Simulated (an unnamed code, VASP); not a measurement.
**Two plane-wave programs on Pb**

```xyz
1
Lattice="-1.8807 1.8807 2.0786 1.8807 -1.8807 2.0786 1.8807 1.8807 -2.0786" Properties=species:S:1:pos:R:3 pbc="T T T"
Pb    0.0000    0.0000    0.0000
```

Change from the starting cell: strain -0.050 along x and y, +0.050 along z, atoms carried along.

Alike in both runs: task single point; functional LDA; k mesh 18 × 18 × 18; occupations gaussian, width 0.15 eV; no spin polarisation.

|  | VASP | unnamed code |
| --- | --- | --- |
| version | VASP 6.6.1 | unnamed code |
| potentials or method | VASP PAW LDA potentials, release 64 (Pb_d) | scalar-relativistic, plane waves, PAW |
| plane-wave cutoff (eV) | 520 | 420 |
| valence electrons in the cell | 14 | 14 |

The unnamed code gave:

```
gap on the k mesh at the Fermi level (eV)                     : none
pressure (GPa)                                                : -0.7
traceless stress, the component that is largest in VASP (GPa) : 0.86
```

Question: Which values does VASP return?

Answer: gap on the k mesh at the Fermi level (eV): none; pressure (GPa): -0.6; traceless stress, the component that is largest in VASP (GPa): 0.83.

LDA's correlation is that of Perdew and Zunger in VASP and of Perdew and Wang (1992) in the unnamed code. A gap of «none» marks a metal or a gap that the smearing closes.

Spin-orbit coupling is off throughout.
